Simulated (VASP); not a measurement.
# InP (Imm2) in VASP: single point with PBE

Aim: the single point of InP with PBE.

Everything below comes from runs of VASP 6.6.1. Logs are shortened: lines on timing, memory, paths and dates and some standing lists are left out, and cuts for length are marked.

### 1 The cell of the first run

The structure is orthorhombic, space group Imm2 (No. 44). The conventional cell has a = 4.203 Å, b = 4.221 Å, c = 5.943 Å, α = 90.00°, β = 90.00°, γ = 90.00°. Within 3.4 Å of In (site symmetry mm2) lie 4 P at 2.58 Å. P (site symmetry mm2) has 4 In at 2.58 Å within 3.4 Å.

### 2 Single point, PBE

The input, INCAR:

```
SYSTEM = InP
PREC = Accurate
ENCUT = 500
EDIFF = 1E-6
ISMEAR = 0
SIGMA = 0.01
LREAL = .False.
LASPH = .True.
NELM = 120
ALGO = Normal
ISIF = 2
LWAVE = .False.
LCHARG = .False.
GGA = PE
NBANDS = 26
GGA_COMPAT = .False.
```

The input, KPOINTS:

```
Automatic mesh
0
Gamma
  4 2 4
  0 0 0
```

The input, POSCAR:

```
InP
1.0
    4.2025037959      0.0000000000      0.0000000000
    0.0000000000      5.9432378641      0.0000000000
    0.0000000000      0.0000000000      4.2209767365
In P
2 2
Direct
    0.0000000000      0.0003882950      0.0000000000
    0.5000000000      0.5003882950      0.5000000000
    0.0000000000      0.2496117050      0.5000000000
    0.5000000000      0.7496117050      0.0000000000
```

Potentials or basis: VASP PAW PBE potentials, release 64 (In_d, P).

On the command line:

```sh
$ cat potpaw_PBE.64/In_d/POTCAR potpaw_PBE.64/P/POTCAR > POTCAR
$ mpirun -np 1 vasp_std > vasp.out
```

OUTCAR:

```text
SYSTEM = InP
   PREC = Accurate
   ENCUT = 500
   EDIFF = 1E-6
   ISMEAR = 0
   LREAL = .False.
   LASPH = .True.
   NELM = 120
   ISIF = 2
   GGA = PE

 ion  position               nearest neighbor table
   1  0.000  0.000  0.000-   4 2.58   4 2.58   3 2.58   3 2.58
   2  0.500  0.500  0.500-   3 2.58   3 2.58   4 2.58   4 2.58
   3  0.000  0.250  0.500-   2 2.58   2 2.58   1 2.58   1 2.58
   4  0.500  0.750  0.000-   1 2.58   1 2.58   2 2.58   2 2.58

  LATTYP: Found a simple orthorhombic cell.
 ALAT       =     4.2025037959
 B/A-ratio  =     1.0043956987
 C/A-ratio  =     1.4142135624

  Lattice vectors:

 A1 = (  -4.2025037959,   0.0000000000,   0.0000000000)
 A2 = (   0.0000000000,   0.0000000000,   4.2209767365)
 A3 = (   0.0000000000,   5.9432378641,   0.0000000000)

Analysis of symmetry for initial positions (statically):
=====================================================================
 Subroutine PRICEL returns following result:

  LATTYP: Found a body centered orthorhombic cell.
 ALAT       =     4.2025037959
 B/A-ratio  =     1.0043956987
 C/A-ratio  =     1.4142135624

  Lattice vectors:

 A1 = (   2.1012518980,   2.9716189321,   2.1104883682)
 A2 = (  -2.1012518980,   2.9716189320,  -2.1104883682)
 A3 = (  -2.1012518980,  -2.9716189321,   2.1104883682)

   2 primitive cells build up your supercell.

 Routine SETGRP: Setting up the symmetry group for a
 simple orthorhombic supercell.

 Subroutine GETGRP returns: Found  4 space group operations
 (whereof  4 operations were pure point group operations)
 out of a pool of  8 trial point group operations.

The static configuration has the point symmetry C_2v.

Analysis of symmetry for dynamics (positions and initial velocities):
=====================================================================
 Subroutine PRICEL returns following result:

  LATTYP: Found a body centered orthorhombic cell.
 ALAT       =     4.2025037959
 B/A-ratio  =     1.0043956987
 C/A-ratio  =     1.4142135624

  Lattice vectors:

 A1 = (   2.1012518980,   2.9716189321,   2.1104883682)
 A2 = (  -2.1012518980,   2.9716189320,  -2.1104883682)
 A3 = (  -2.1012518980,  -2.9716189321,   2.1104883682)

   2 primitive cells build up your supercell.

 Routine SETGRP: Setting up the symmetry group for a
 simple orthorhombic supercell.

 Subroutine GETGRP returns: Found  4 space group operations
 (whereof  4 operations were pure point group operations)
 out of a pool of  8 trial point group operations.

The dynamic configuration has the point symmetry C_2v.

 Subroutine INISYM returns: Found  4 space group operations
 (whereof  4 operations are pure point group operations),
 and found     2 'primitive' translations

----------------------------------------------------------------------------------------

                                     Primitive cell

  volume of cell :      52.7126

  direct lattice vectors                    reciprocal lattice vectors
     2.101251898  2.971618932  2.110488368    -0.000000000  0.168258452  0.236911990
    -2.101251898  2.971618932 -2.110488368    -0.237953384  0.168258452  0.000000000
    -2.101251898 -2.971618932  2.110488368    -0.237953384  0.000000000  0.236911990

  length of vectors
     4.207129635  4.207129635  4.207129635     0.290582514  0.291432187  0.335781334

  position of ions in fractional coordinates (direct lattice)
     0.000388295  0.000388295  0.000000000
     0.749611705  0.249611705  0.500000000

  ion indices of the primitive-cell ions
   primitive index   ion index
                 1           1
                 2           3

----------------------------------------------------------------------------------------

 KPOINTS: Automatic mesh

Automatic generation of k-mesh.
 Grid dimensions read from file:
 generate k-points for:    4    2    4

 Generating k-lattice:

  Cartesian coordinates                     Fractional coordinates (reciprocal lattice)
     0.059488346  0.000000000  0.000000000     0.250000000  0.000000000  0.000000000
     0.000000000  0.084129226  0.000000000     0.000000000  0.500000000  0.000000000
     0.000000000  0.000000000  0.059227998     0.000000000  0.000000000  0.250000000

  Length of vectors
     0.059488346  0.084129226  0.059227998

  Shift w.r.t. Gamma in fractional coordinates (k-lattice)
     0.000000000  0.000000000  0.000000000

 Subroutine IBZKPT returns following result:
 ===========================================

 Found     18 irreducible k-points:

 Following reciprocal coordinates:
            Coordinates               Weight
  0.000000  0.000000  0.000000      1.000000
  0.250000  0.000000  0.000000      2.000000
  0.500000  0.000000  0.000000      1.000000
  0.000000  0.500000  0.000000      1.000000
  0.250000  0.500000  0.000000      2.000000
  0.500000  0.500000  0.000000      1.000000
[... 10 lines left out ...]
  0.250000  0.500000  0.500000      2.000000
  0.500000  0.500000  0.500000      1.000000
   k-points           NKPTS =     18   k-points in BZ     NKDIM =     18   number of bands    NBANDS=     26
   number of dos      NEDOS =    301   number of ions     NIONS =      4
   total plane-waves  NPLWV =  49152
   dimension x,y,z NGX =    32 NGY =   48 NGZ =   32
   dimension x,y,z NGXF=    64 NGYF=   96 NGZF=   64
   ions per type =               2   2
   NGX,Y,Z   is equivalent  to a cutoff of  12.66, 13.43, 12.60 a.u.
   NGXF,Y,Z  is equivalent  to a cutoff of  25.32, 26.85, 25.21 a.u.
 SYSTEM =  InP
   PREC   = accura    normal or accurate (medium, high low for compatibility)
   ISTART =      0    job   : 0-new  1-cont  2-samecut
   ICHARG =      2    charge: 1-file 2-atom 10-const
   ISPIN  =      1    spin polarized calculation?
   LNONCOLLINEAR =      F non collinear calculations
   LSORBIT =      F    spin-orbit coupling
   LASPH  =      T    aspherical Exc in radial PAW
   ENCUT  =  500.0 eV  36.75 Ry    6.06 a.u.   7.66 10.84  7.70*2*pi/ulx,y,z
   NELM   =    120;   NELMIN=  2; NELMDL= -5     # of ELM steps
   EDIFF  = 0.1E-05   stopping-criterion for ELM
   LREAL  =      F    real-space projection
   EDIFFG = 0.1E-04   stopping-criterion for IOM
   NSW    =      0    number of steps for IOM
   IBRION =     -1    ionic relax: 0-MD 1-quasi-New 2-CG
   NFREE  =      0    steps in history (QN), initial steepest desc. (CG)
   ISIF   =      2    stress and relaxation
   ISYM   =      2    0-nonsym 1-usesym 2-fastsym
   POTIM  = 0.5000    time-step for ionic-motion
   TEBEG  =    0.0;   TEEND  =   0.0 temperature during run
   PSTRESS=    0.0 pullay stress
   NELECT =      36.0000    total number of electrons
   NUPDOWN=      -1.0000    fix difference up-down
   EMIN   =  10.00;   EMAX   =-10.00  energy-range for DOS
   EFERMI =   0.00;   METHOD = LEGACY
   ISMEAR =     0;   SIGMA  =   0.01  broadening in eV -4-tet -1-fermi 0-gaus
   EFERMI_NEDOS =   21; number of points for ismear=-14 and -15
   IALGO  =     38    algorithm
   IMIX   =      4    mixing-type and parameters
     AMIX     =   0.40;   BMIX     =  1.00
     AMIX_MAG =   1.60;   BMIX_MAG =  1.00
  volume/ion in A,a.u.               =      26.36       177.86
  Fermi-wavevector in a.u.,A,eV,Ry     =   1.144268  2.162352 17.814766  1.309348
  Thomas-Fermi vector in A             =   2.280960
   LORBIT       =      0    0 simple, 1 ext, 2 COOP (PROOUT), +10 PAW based schemes
   GGA     = PE    functional components
   LHFCALC =     F    Hartree Fock is set to
   AEXX    =    0.0000 exact exchange contribution
   IVDW    =     0    specifies the selected vdW correction
   LEPSILON=     F    determine dielectric tensor
   LRPA    =     F    only Hartree local field effects (RPA)
 non-spin polarized calculation
 Gauss-broadening in eV      SIGMA  =   0.01
  energy-cutoff  :      500.00
  volume of cell :      105.43
 maximum number of plane-waves:      2701
 NGX is ok and might be reduce to    32
   NGX = 15   NGY = 21   NGZ = 15

 number of electron      36.0000016 magnetization

 Free energy of the ion-electron system (eV)
  ---------------------------------------------------
  ext. energy  EPLUGINS =         0.00000000
  ---------------------------------------------------
  free energy    TOTEN  =       -16.72816733 eV

  energy without entropy =      -16.72816733  energy(sigma->0) =      -16.72816733

 E-fermi :   4.8282     XC(G=0):  -9.0729

 val. band max:        4.7252572311   @ k =   0.0000   0.0000   0.0000
 cond. band min:       5.1663750358   @ k =   0.0000   0.0000   0.0000
 fundamental gap:      0.4411178048
 Fermi energy:         4.8281914256

 k-point     1 :       0.0000    0.0000    0.0000
  band No.  band energies     occupation
      1      -9.5648      2.00000
      2      -9.4109      2.00000
      3      -9.4107      2.00000
      4      -9.4075      2.00000
      5      -9.3249      2.00000
      6      -9.3226      2.00000
[... 18 lines left out ...]
     25      13.0748      0.00000
     26      13.6562      0.00000

 k-point     2 :       0.2500    0.0000    0.0000
  band No.  band energies     occupation
      1      -9.5408      2.00000
      2      -9.4495      2.00000
      3      -9.3970      2.00000
      4      -9.3882      2.00000
      5      -9.3484      2.00000
      6      -9.3337      2.00000
[... 18 lines left out ...]
     25      12.0820      0.00000
     26      12.1337      0.00000

 k-point     3 :       0.5000    0.0000    0.0000
  band No.  band energies     occupation
      1      -9.5041      2.00000
      2      -9.5041      2.00000
      3      -9.3699      2.00000
      4      -9.3699      2.00000
      5      -9.3648      2.00000
      6      -9.3648      2.00000
[... 398 lines left out ...]
 k-point    17 :       0.2500    0.5000    0.5000
  band No.  band energies     occupation
      1      -9.5199      2.00000
      2      -9.5199      2.00000
      3      -9.3691      2.00000
      4      -9.3691      2.00000
      5      -9.3501      2.00000
      6      -9.3501      2.00000
[... 18 lines left out ...]
     25      11.7959      0.00000
     26      11.7959      0.00000

 k-point    18 :       0.5000    0.5000    0.5000
  band No.  band energies     occupation
      1      -9.5374      2.00000
      2      -9.5374      2.00000
      3      -9.3597      2.00000
      4      -9.3597      2.00000
      5      -9.3259      2.00000
      6      -9.3259      2.00000
[... 18 lines left out ...]
     25      10.9332      0.00000
     26      10.9332      0.00000

------------------------ aborting loop because EDIFF is reached ----------------------------------------

  FORCE on cell =-STRESS in cart. coord.  units (eV):
  Direction    XX          YY          ZZ          XY          YZ          ZX
  --------------------------------------------------------------------------------------
  -------------------------------------------------------------------------------------
  Total        0.3100466     -0.1149025      0.0778603      0.0000000      0.0000000      0.0000000
  in kB        4.7118703     -1.7462076      1.1832665      0.0000000      0.0000000      0.0000000
  external PRESSURE =       1.3829764 kB  Pullay stress =       0.0000000 kB

 VOLUME and BASIS-vectors are now :
 -----------------------------------------------------------------------------
  energy-cutoff  :      500.00
  volume of cell :      105.43
      direct lattice vectors                 reciprocal lattice vectors
     4.202503796  0.000000000  0.000000000     0.237953384  0.000000000  0.000000000
     0.000000000  5.943237864  0.000000000     0.000000000  0.168258452  0.000000000
     0.000000000  0.000000000  4.220976736     0.000000000  0.000000000  0.236911990

 POSITION                                       TOTAL-FORCE (eV/Angst)
 -----------------------------------------------------------------------------------
      0.00000      0.00231      0.00000         0.000000     -0.003176      0.000000
      2.10125      2.97393      2.11049        -0.000000     -0.003176      0.000000
      0.00000      1.48350      2.11049         0.000000      0.003176     -0.000000
      2.10125      4.45512      0.00000         0.000000      0.003176     -0.000000
 -----------------------------------------------------------------------------------
    total drift:                                0.000000      0.000006      0.000001

  FREE ENERGIE OF THE ION-ELECTRON SYSTEM (eV)
  ---------------------------------------------------
  free  energy   TOTEN  =       -16.7281673259 eV

  energy  without entropy=      -16.7281673259  energy(sigma->0) =      -16.72816733
```

Run time: 58 s. Hardware: 1 thread of Intel Xeon 8481C, shared host; peak memory 0.22 GiB.

What came out:

| Item | Value |
| --- | --- |
| Free energy | -16.7282 eV |
| Pressure | 0.1 GPa |
| Largest force | 0.003 eV/Å |
| Band gap on the k mesh | 0.44 eV |

Forces on the atoms (eV/Å):
```
In   0.000 -0.003  0.000
In   0.000 -0.003  0.000
P    0.000  0.003  0.000
P    0.000  0.003  0.000
```

Stress tensor (GPa, compression positive):
```
 0.47  0.00  0.00
 0.00 -0.17  0.00
 0.00  0.00  0.12
```

Caveat: the k points lie up to 0.53 Å⁻¹ apart; semilocal functionals underestimate gaps, and a narrow one can read as zero; spin-orbit coupling is left out, which moves the levels of the heavy elements.
